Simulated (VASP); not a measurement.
Input of a VASP 6.6.1 run:

POSCAR

```
BaS
1.0
    3.9863418447      0.0000000000      0.0000000000
    0.0000000000      3.8337582657      0.0000000000
    0.0000000000      0.0000000000      3.8337582657
Ba S
1 1
Direct
    0.0000000000      0.0000000000      0.0000000000
    0.5000000000      0.5000000000      0.5000000000
```

INCAR.step1

```
SYSTEM = BaS
PREC = Accurate ; ENCUT = 520
EDIFF = 1E-5 ; ISMEAR = 0
SIGMA = 0.01 ; LREAL = .False.
LASPH = .True. ; NELM = 80
ALGO = Normal ; ISIF = 2
LWAVE = .True. ; LCHARG = .False.
GGA = PE ; NBANDS = 15
```

File INCAR.step2:

```
SYSTEM = BaS
PREC = Accurate ; ENCUT = 520
EDIFF = 1E-7 ; ISMEAR = 0
SIGMA = 0.01 ; LREAL = .False.
LASPH = .True. ; NELM = 80
ALGO = Normal ; ISIF = 2
LWAVE = .False. ; LCHARG = .False.
GGA = PE ; LHFCALC = .True.
HFSCREEN = 0.2079 ; PRECFOCK = Normal
ISTART = 1 ; NBANDS = 15
```

The input KPOINTS:

```
regular mesh
0
Gamma
  4 4 4
  0 0 0
```

Potentials or basis: VASP PAW PBE potentials, release 64 (Ba_sv, S).

Run with:

```bash
$ cat potpaw_PBE.64/Ba_sv/POTCAR potpaw_PBE.64/S/POTCAR > POTCAR
$ cp INCAR.step1 INCAR
$ mpirun -np 1 vasp_std > vasp.out
$ cp INCAR.step2 INCAR
$ mpirun -np 1 vasp_std > vasp.out
```

(1) What does it give for the pressure?

(2) Estimate the band gap on the k mesh.

## Answers

(1) -1.3 GPa.

(2) 2.25 eV (least direct gap 2.40 eV).

Caveat: the cell differs from its parent crystal (uniaxial x strain +4.0%); the structure was generated, so it needn't be the stable form of BaS; the PAW data sets were made with another functional, which shifts forces and pressure a little; spin-orbit coupling is left out, which moves the levels of the heavy elements.

The HSE06 single point behind this (2 atoms in its input) took 7 min of wall time on one MPI rank of Intel Xeon Platinum 8488C (Sapphire Rapids). The host was shared, so the time is rough.
